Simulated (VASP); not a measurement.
Input of a VASP 6.6.1 run:

INCAR

```
ALGO     = Normal         # electronic algorithm
EDIFF    = 1E-7           # SCF threshold, eV
ENCUT    = 520            # plane-wave cutoff, eV
GGA      = PE             # functional
ISIF     = 2              # what is computed and relaxed
ISMEAR   = 0              # smearing method
LASPH    = True           # aspherical terms in the spheres
LCHARG   = True           # write CHGCAR
LELF     = True           # ELF
LREAL    = False          # projectors in reciprocal space
LVHAR    = True         
LWAVE    = False          # write WAVECAR
NBANDS   = 43             # bands
NELM     = 80             # most SCF steps
PREC     = Accurate       # precision mode
SIGMA    = 0.2            # smearing width, eV
```

The input KPOINTS:

```
k-points
0
Gamma
  6 6 4
```

Contents of POSCAR:

```
Si2W
1.0
    4.6146464592      0.0000138525     -0.0001084123
   -2.3073098254      3.9962351362      0.0000236031
   -0.0001872487     -0.0000689700      6.6457288122
Si W
6 3
Direct
    0.8363900459      0.6727684178      0.4999983344
    0.1636200691      0.8363858274      0.8333340129
    0.6727683500      0.8363881096      0.1666661395
    0.1636140172      0.3272158909      0.5000012320
    0.8363929608      0.1636138713      0.8333366009
    0.3272154581      0.1636219931      0.1666670700
   -0.0000104308      0.4999983710      0.1666684577
    0.5000024678      0.5000062653      0.8333283189
    0.5000070618      0.0000012536      0.4999998338
```

Potentials or basis: VASP PAW PBE potentials, release 64 (Si, W_sv).

The run is started by

```bash
$ cat potpaw_PBE.64/Si/POTCAR potpaw_PBE.64/W_sv/POTCAR > POTCAR
$ mpirun -np 1 vasp_std > vasp.out
```

Question: Estimate the pressure.

Answer: 0.1 GPa.

Question: Estimate the band gap on the k mesh.

Answer: 0.01 eV (least direct gap 0.64 eV).

Question: Predict the largest force.

Answer: 0.003 eV/Å.

Forces in eV/Å, atoms in the order of the input:
```
Si   0.000  0.003  0.000
Si  -0.003  0.002  0.000
Si   0.003  0.002  0.000
Si   0.000 -0.003  0.000
Si   0.003 -0.002  0.000
Si  -0.002 -0.002  0.000
W    0.001  0.000  0.000
W    0.000  0.000  0.001
W    0.000  0.000  0.000
```

Caveat: spin-orbit coupling is left out, which moves the levels of the heavy elements. A k mesh can miss the band edges.

Timing: the PBE single point behind this (9 atoms in its input) took 3.4 min of wall time on one MPI rank of Intel Xeon 6975P-C (Granite Rapids). The host was shared, so the time is rough.
